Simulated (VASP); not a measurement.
Set up this calculation in VASP 6.6.1, as the native input.

| Item | Value |
| --- | --- |
| Task | single point |
| Functional | PBE |
| Dispersion | D3(BJ) |
| Potentials or basis | VASP PAW PBE potentials, release 64 (C) |
| Cutoff | 600 eV |
| k mesh | 15 × 15 × 2 |
| Occupations | gaussian, width 0.03 eV |
| Spin | no spin polarisation |
| Dipole correction | no |
| Further INCAR settings | ALGO = Normal; EDIFF = 1e-06; NBANDS = 36 |

The structure of C lies in POSCAR:

```
C
1.0
   -2.4647935466      0.0000000000      0.0000000000
   -1.2323967733     -2.1345738265      0.0000000000
   -0.4107989244     -0.7115246088     20.8066193286
C
12
Direct
    0.6666666667      0.5840650465      0.2478048605
    1.0000000000      0.6951761576      0.9144715272
    0.3333333333      0.1396206020      0.5811381939
    0.6666666667      0.6381460646      0.0855618061
    1.0000000000      0.7492571757      0.7522284728
    0.3333333333      0.1937016202      0.4188951395
    0.6666666667      0.5270414846      0.4188755462
    1.0000000000     -0.0285140710      0.0855422129
    0.3333333333      0.0825970401      0.7522088796
    0.6666666667      0.3618362932      0.9144911204
    1.0000000000     -0.1937192624      0.5811577871
    0.3333333333      0.2507251821      0.2478244538
```

This cell differs from its parent crystal: the part above a cut slid along it.

These files were run (other wordings do the same):

INCAR

```
PREC = Accurate ; ENCUT = 600
EDIFF = 1E-6 ; ISMEAR = 0
SIGMA = 0.03 ; LREAL = F
LASPH = T ; NELM = 120
ALGO = Normal ; ISIF = 2
LWAVE = F ; LCHARG = F
GGA = PE ; IVDW = 12
NBANDS = 36 ; GGA_COMPAT = F
```

KPOINTS

```
regular mesh
0
Gamma
  15 15 2
```

Potentials or basis: VASP PAW PBE potentials, release 64 (C).

Run with:

```console
$ cat potpaw_PBE.64/C/POTCAR > POTCAR
$ mpirun -np 1 vasp_std > vasp.out
```

Results of the run:

| Quantity | Value |
| --- | --- |
| Pressure | 0.0 GPa |
| Largest force | 0.019 eV/Å |
| Dispersion energy per atom | -0.150 eV |

Caveat: the cell differs from its parent crystal (the part above a cut slid along it).

Run time: 21 min on 1 thread of Intel(R) Xeon(R) Platinum 8375C CPU @ 2.90GHz (Ice Lake) (shared host), peak memory 0.75 GiB.
